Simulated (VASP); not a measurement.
# Zn33S31 (a cell with a defect) in VASP: single point with PBEsol

Aim: the single point of Zn33S31 (a cell with a defect) with PBEsol.

Everything below comes from runs of VASP 6.6.1. Logs are shortened: lines on timing, memory, paths and dates and some standing lists are left out, and cuts for length are marked.

## (1) The cell of the first run

The cell holds a defect, 64 atoms: a = 10.713 Å, b = 10.713 Å, c = 10.713 Å, α = 90.00°, β = 90.00°, γ = 90.00°.

## (2) Single point, PBEsol

INCAR

```
  ALGO = Normal
  EDIFF = 1E-6
  ENCUT = 400
  GGA = PS
  GGA_COMPAT = False
  ISIF = 2
  ISMEAR = -1
  ISYM = -1
  LASPH = True
  LCHARG = True
  LELF = True
  LREAL = Auto
  LVHAR = True
  LWAVE = False
  NBANDS = 329
  NELM = 120
  PREC = Accurate
  SIGMA = 0.05
```

KPOINTS

```
explicit points
1
Reciprocal
  0.25000000   0.25000000   0.25000000 1
```

POSCAR

```
Zn33S31
1.0
   10.7125360000      0.0000000000      0.0000000000
    0.0000000000     10.7125360000      0.0000000000
    0.0000000000      0.0000000000     10.7125360000
Zn S
33 31
Direct
    0.9972230000      0.0021160000      0.0015850000
    0.9988790000      0.0048040000      0.4964400000
    0.9989530000      0.4970740000      0.0043450000
    0.0081190000      0.4944170000      0.4939810000
    0.5023520000      0.9996930000      0.9991500000
    0.5072200000      0.9954380000      0.4974590000
    0.5072650000      0.4982170000      0.9948520000
    0.4637100000      0.5005740000      0.4999840000
    0.6017400000      0.6206780000      0.6202210000
    0.2520950000      0.2488390000      0.9996950000
    0.2487030000      0.2417180000      0.4960980000
    0.2508150000      0.7517710000      0.0068900000
    0.2433850000      0.7513450000      0.4960690000
    0.7449750000      0.2574530000      0.9932560000
    0.7455490000      0.2540860000      0.4994050000
    0.7472530000      0.7500920000      0.9986420000
    0.7870470000      0.7202340000      0.5376170000
    0.2520530000      0.0003080000      0.2482690000
    0.2508300000      0.0074500000      0.7512180000
    0.2488340000      0.4966850000      0.2412100000
    0.2433710000      0.4965950000      0.7507750000
    0.7447390000      0.9937100000      0.2569230000
    0.7471610000      0.9990890000      0.7495580000
    0.7454510000      0.4999730000      0.2536230000
    0.7861500000      0.5367840000      0.7209940000
    0.9963540000      0.2482950000      0.2477640000
    0.9979010000      0.2476810000      0.7514930000
    0.9978110000      0.7520070000      0.2472760000
    0.0103840000      0.7567110000      0.7562700000
    0.5022900000      0.2512810000      0.2506650000
    0.5062300000      0.2572740000      0.7507630000
    0.5062770000      0.7515810000      0.2567660000
    0.4679450000      0.7560080000      0.7553890000
    0.1252280000      0.1251290000      0.1245160000
    0.1224930000      0.1248260000      0.6246620000
    0.1225370000      0.6252480000      0.1244040000
    0.1237250000      0.6250230000      0.6244780000
    0.6270930000      0.1250620000      0.1244150000
    0.6244500000      0.1255550000      0.6246000000
    0.6244430000      0.6251990000      0.1250670000
    0.3795780000      0.3742820000      0.1205590000
    0.3627300000      0.3652960000      0.6281950000
    0.3805120000      0.8747450000      0.1274170000
    0.3666060000      0.8806510000      0.6187780000
    0.8696210000      0.3748210000      0.1263640000
    0.8810710000      0.3724750000      0.6200240000
    0.8705470000      0.8761520000      0.1241380000
    0.8859750000      0.8823590000      0.6318100000
    0.3794960000      0.1212470000      0.3736380000
    0.3806010000      0.1280180000      0.8741230000
    0.3628090000      0.6288290000      0.3647530000
    0.3665780000      0.6193520000      0.8800580000
    0.8695980000      0.1268290000      0.3741870000
    0.8705300000      0.1246280000      0.8755700000
    0.8810480000      0.6204760000      0.3720500000
    0.8859880000      0.6322900000      0.8819030000
    0.1290390000      0.3691960000      0.3686190000
    0.1212120000      0.3716060000      0.8779560000
    0.1212180000      0.8784930000      0.3710530000
    0.1318890000      0.8813030000      0.8807310000
    0.6159490000      0.3829520000      0.3824680000
    0.6361860000      0.3924240000      0.8579340000
    0.6360950000      0.8586230000      0.3918400000
    0.6193700000      0.8672360000      0.8667370000
```

Potentials or basis: VASP PAW PBE potentials, release 64 (Zn, S).

Command:

```console
> cat potpaw_PBE.64/Zn/POTCAR potpaw_PBE.64/S/POTCAR > POTCAR
> mpirun -np 1 vasp_std > vasp.out
```

OUTCAR:

```text
EDIFF = 1E-6
   ENCUT = 400
   GGA = PS
   ISIF = 2
   ISMEAR = -1
   ISYM = -1
   LASPH = True
   LREAL = Auto
   NELM = 120
   PREC = Accurate

 ion  position               nearest neighbor table
   1  0.997  0.002  0.002-  34 2.31  47 2.32  54 2.32  60 2.33
   2  0.999  0.005  0.496-  48 2.30  35 2.30  53 2.31  59 2.31
   3  0.999  0.497  0.004-  56 2.30  36 2.30  45 2.31  58 2.31
   4  0.008  0.494  0.494-  57 2.30  46 2.32  55 2.32  37 2.33
   5  0.502  1.000  0.999-  43 2.32  50 2.32  38 2.32  64 2.37
   6  0.507  0.995  0.497-  63 2.31  39 2.32  49 2.33  44 2.34
[... 8 lines left out ...]
  15  0.746  0.254  0.499-  39 2.32  46 2.32  61 2.32  53 2.33
  16  0.747  0.750  0.999-  40 2.31  56 2.32  47 2.32  64 2.33
  17  0.787  0.720  0.538-  48 2.27  55 2.30   9 2.42  63 2.69  25 2.78
  18  0.252  0.000  0.248-  49 2.31  43 2.32  34 2.32  59 2.32
  19  0.251  0.007  0.751-  35 2.30  50 2.31  60 2.32  44 2.32
  20  0.249  0.497  0.241-  51 2.29  36 2.30  41 2.31  57 2.32
  21  0.243  0.497  0.751-  42 2.31  58 2.32  37 2.32  52 2.32
  22  0.745  0.994  0.257-  53 2.32  47 2.33  63 2.35  38 2.36
  23  0.747  0.999  0.750-  39 2.31  48 2.32  54 2.32  64 2.33
  24  0.745  0.500  0.254-  40 2.32  55 2.32  61 2.32  45 2.33
  25  0.786  0.537  0.721-  56 2.27  46 2.30   9 2.42  62 2.67  17 2.78
  26  0.996  0.248  0.248-  53 2.32  45 2.32  57 2.32  34 2.32
  27  0.998  0.248  0.751-  46 2.31  58 2.31  35 2.32  54 2.32
  28  0.998  0.752  0.247-  55 2.31  59 2.31  36 2.32  47 2.32
  29  0.010  0.757  0.756-  60 2.29  56 2.32  48 2.32  37 2.34
  30  0.502  0.251  0.251-  49 2.33  41 2.33  38 2.33  61 2.34
  31  0.506  0.257  0.751-  62 2.31  39 2.33  42 2.33  50 2.34
[... 31 lines left out ...]
  63  0.636  0.859  0.392-   6 2.31  32 2.31  22 2.35  17 2.69
  64  0.619  0.867  0.867-  23 2.33  16 2.33  33 2.34   5 2.37

IMPORTANT INFORMATION: All symmetrisations will be switched off!
NOSYMM: (Re-)initialisation of all symmetry stuff for point group C_1.

----------------------------------------------------------------------------------------

                                     Primitive cell

  volume of cell :    1229.3538

  direct lattice vectors                    reciprocal lattice vectors
    10.712536000  0.000000000  0.000000000     0.093348578  0.000000000  0.000000000
     0.000000000 10.712536000  0.000000000     0.000000000  0.093348578  0.000000000
     0.000000000  0.000000000 10.712536000     0.000000000  0.000000000  0.093348578

  length of vectors
    10.712536000 10.712536000 10.712536000     0.093348578  0.093348578  0.093348578

  position of ions in fractional coordinates (direct lattice)
     0.997223000  0.002116000  0.001585000
     0.998879000  0.004804000  0.496440000
     0.998953000  0.497074000  0.004345000
     0.008119000  0.494417000  0.493981000
     0.502352000  0.999693000  0.999150000
     0.507220000  0.995438000  0.497459000
[... 56 lines left out ...]
     0.636095000  0.858623000  0.391840000
     0.619370000  0.867236000  0.866737000

  ion indices of the primitive-cell ions
   primitive index   ion index
                 1           1
                 2           2
                 3           3
                 4           4
                 5           5
                 6           6
[... 56 lines left out ...]
                63          63
                64          64

----------------------------------------------------------------------------------------

 KPOINTS: explicit points

Read explicit list of k-points.

 Found      1 k-points:

 Following reciprocal coordinates:
            Coordinates               Weight
  0.250000  0.250000  0.250000      1.000000
   k-points           NKPTS =      1   k-points in BZ     NKDIM =      1   number of bands    NBANDS=    329
   number of dos      NEDOS =    301   number of ions     NIONS =     64
   total plane-waves  NPLWV = 343000
   dimension x,y,z NGX =    70 NGY =   70 NGZ =   70
   dimension x,y,z NGXF=   140 NGYF=  140 NGZF=  140
   ions per type =              33  31
   NGX,Y,Z   is equivalent  to a cutoff of  10.86, 10.86, 10.86 a.u.
   NGXF,Y,Z  is equivalent  to a cutoff of  21.73, 21.73, 21.73 a.u.
 SYSTEM =  unknown system
   PREC   = accura    normal or accurate (medium, high low for compatibility)
   ISTART =      0    job   : 0-new  1-cont  2-samecut
   ICHARG =      2    charge: 1-file 2-atom 10-const
   ISPIN  =      1    spin polarized calculation?
   LNONCOLLINEAR =      F non collinear calculations
   LSORBIT =      F    spin-orbit coupling
   LASPH  =      T    aspherical Exc in radial PAW
   ENCUT  =  400.0 eV  29.40 Ry    5.42 a.u.  17.47 17.47 17.47*2*pi/ulx,y,z
   NELM   =    120;   NELMIN=  2; NELMDL= -5     # of ELM steps
   EDIFF  = 0.1E-05   stopping-criterion for ELM
   LREAL  =      T    real-space projection
   EDIFFG = 0.1E-04   stopping-criterion for IOM
   NSW    =      0    number of steps for IOM
   IBRION =     -1    ionic relax: 0-MD 1-quasi-New 2-CG
   NFREE  =      0    steps in history (QN), initial steepest desc. (CG)
   ISIF   =      2    stress and relaxation
   ISYM   =     -1    0-nonsym 1-usesym 2-fastsym
   POTIM  = 0.5000    time-step for ionic-motion
   TEBEG  =    0.0;   TEEND  =   0.0 temperature during run
   PSTRESS=    0.0 pullay stress
   NELECT =     582.0000    total number of electrons
   NUPDOWN=      -1.0000    fix difference up-down
   EMIN   =  10.00;   EMAX   =-10.00  energy-range for DOS
   EFERMI =   0.00;   METHOD = LEGACY
   ISMEAR =    -1;   SIGMA  =   0.05  broadening in eV -4-tet -1-fermi 0-gaus
   EFERMI_NEDOS =   21; number of points for ismear=-14 and -15
   IALGO  =     38    algorithm
   IMIX   =      4    mixing-type and parameters
     AMIX     =   0.40;   BMIX     =  1.00
     AMIX_MAG =   1.60;   BMIX_MAG =  1.00
  volume/ion in A,a.u.               =      19.21       129.63
  Fermi-wavevector in a.u.,A,eV,Ry     =   1.275920  2.411140 22.149910  1.627972
  Thomas-Fermi vector in A             =   2.408605
   LORBIT       =      0    0 simple, 1 ext, 2 COOP (PROOUT), +10 PAW based schemes
   GGA     = PS    functional components
   LHFCALC =     F    Hartree Fock is set to
   AEXX    =    0.0000 exact exchange contribution
   IVDW    =     0    specifies the selected vdW correction
   LEPSILON=     F    determine dielectric tensor
   LRPA    =     F    only Hartree local field effects (RPA)
 non-spin polarized calculation
  energy-cutoff  :      400.00
  volume of cell :     1229.35
 maximum number of plane-waves:     22331
 NGX is ok and might be reduce to    70

 number of electron     582.0000132 magnetization

 Free energy of the ion-electron system (eV)
  ---------------------------------------------------
  ext. energy  EPLUGINS =         0.00000000
  ---------------------------------------------------
  free energy    TOTEN  =      -235.15982559 eV

  energy without entropy =     -235.15968257  energy(sigma->0) =     -235.15975408

 E-fermi :   3.6829     XC(G=0):  -9.9917

 val. band max:        3.2026706039   @ k =   0.2500   0.2500   0.2500
 cond. band min:       4.1631028691   @ k =   0.2500   0.2500   0.2500
 fundamental gap:      0.9604322652
 Fermi energy:         3.6828859774

 k-point     1 :       0.2500    0.2500    0.2500
  band No.  band energies     occupation
      1     -11.0279      2.00000
      2     -10.7469      2.00000
      3     -10.7405      2.00000
      4     -10.6898      2.00000
      5     -10.5079      2.00000
      6     -10.4854      2.00000
[... 295 lines left out ...]
    302       6.2091      0.00000
    303       6.2661      0.00000
 [bands above 303 left out]

------------------------ aborting loop because EDIFF is reached ----------------------------------------

  FORCE on cell =-STRESS in cart. coord.  units (eV):
  Direction    XX          YY          ZZ          XY          YZ          ZX
  --------------------------------------------------------------------------------------
  -------------------------------------------------------------------------------------
  Total        6.4151302     -1.6035980     -1.6103164     -0.0800982      0.7490435     -0.0049654
  in kB        8.3606332     -2.0899178     -2.0986737     -0.1043894      0.9762044     -0.0064713
  external PRESSURE =       1.3906806 kB  Pullay stress =       0.0000000 kB

 VOLUME and BASIS-vectors are now :
 -----------------------------------------------------------------------------
  energy-cutoff  :      400.00
  volume of cell :     1229.35
      direct lattice vectors                 reciprocal lattice vectors
    10.712536000  0.000000000  0.000000000     0.093348578  0.000000000  0.000000000
     0.000000000 10.712536000  0.000000000     0.000000000  0.093348578  0.000000000
     0.000000000  0.000000000 10.712536000     0.000000000  0.000000000  0.093348578

 POSITION                                       TOTAL-FORCE (eV/Angst)
 -----------------------------------------------------------------------------------
     10.68279      0.02267      0.01698         0.006530     -0.005549     -0.006013
     10.70053      0.05146      5.31813        -0.000403     -0.002207     -0.001086
     10.70132      5.32492      0.04655         0.000557     -0.003191     -0.000846
      0.08698      5.29646      5.29179        -0.004480     -0.001529     -0.001541
      5.38146     10.70925     10.70343        -0.002421     -0.001270     -0.002355
      5.43361     10.66367      5.32905        -0.000686      0.000816     -0.002662
[... 56 lines left out ...]
      6.81419      9.19803      4.19760         0.009288     -0.016563      0.011681
      6.63502      9.29030      9.28495        -0.001735      0.000999      0.003055
 -----------------------------------------------------------------------------------
    total drift:                                0.000570      0.010404      0.006774

  FREE ENERGIE OF THE ION-ELECTRON SYSTEM (eV)
  ---------------------------------------------------
  free  energy   TOTEN  =      -235.1598255902 eV

  energy  without entropy=     -235.1596825712  energy(sigma->0) =     -235.15975408
```

Run time: 9.6 min. Hardware: 1 thread of AMD EPYC 9R45 (Zen 5), shared host; peak memory 0.77 GiB.

What came out:

```yaml
Free_energy: -235.1598 eV
Pressure: 0.1 GPa
Largest_force: 0.030 eV/Å
Band_gap_on_the_k_mesh: 0.96 eV
```

Forces on the atoms (eV/Å):
```
Zn   0.007 -0.006 -0.006
Zn   0.000 -0.002 -0.001
Zn   0.001 -0.003 -0.001
Zn  -0.004 -0.002 -0.002
Zn  -0.002 -0.001 -0.002
Zn  -0.001  0.001 -0.003
Zn   0.000 -0.003  0.000
Zn  -0.023 -0.014 -0.013
Zn   0.007  0.015  0.014
Zn   0.000 -0.002 -0.002
Zn  -0.002 -0.001 -0.004
Zn  -0.001 -0.003  0.004
Zn  -0.001 -0.002  0.003
Zn  -0.001  0.000 -0.001
Zn  -0.003  0.005  0.002
Zn   0.003  0.001  0.001
Zn  -0.007 -0.002  0.001
Zn  -0.002 -0.003 -0.003
Zn   0.001  0.001 -0.003
Zn  -0.003 -0.004 -0.002
Zn  -0.002  0.004  0.000
Zn   0.000  0.001  0.001
Zn   0.004  0.002  0.001
Zn  -0.002 -0.001  0.005
Zn  -0.003  0.005 -0.005
Zn   0.000  0.001  0.000
Zn   0.001  0.002 -0.002
Zn   0.002  0.000 -0.002
Zn   0.005  0.002  0.002
Zn   0.000 -0.001 -0.001
Zn   0.004  0.001  0.002
Zn   0.000  0.002  0.000
Zn  -0.003 -0.005 -0.001
S    0.002  0.000  0.000
S   -0.002  0.002  0.002
S   -0.002  0.004  0.000
S    0.003  0.001  0.001
S    0.003  0.000  0.001
S    0.000  0.001  0.000
S   -0.001  0.002  0.001
S    0.002 -0.002  0.003
S    0.000 -0.004  0.002
S    0.001 -0.001  0.001
S   -0.006  0.008 -0.004
S    0.000 -0.003  0.000
S    0.005 -0.013 -0.003
S   -0.003  0.001  0.000
S    0.008  0.014  0.001
S    0.003  0.000  0.000
S   -0.001  0.001  0.001
S   -0.002  0.003 -0.007
S   -0.004 -0.002  0.006
S    0.000  0.002 -0.003
S   -0.002 -0.001  0.001
S    0.003 -0.002 -0.009
S    0.006  0.000  0.011
S    0.008 -0.003 -0.003
S   -0.002 -0.002  0.003
S   -0.001  0.003 -0.003
S    0.001  0.001  0.003
S   -0.003  0.007  0.005
S    0.004  0.010 -0.010
S    0.009 -0.017  0.012
S   -0.002  0.001  0.003
```

Caveat: the PAW data sets were made with another functional, which shifts forces and pressure a little.
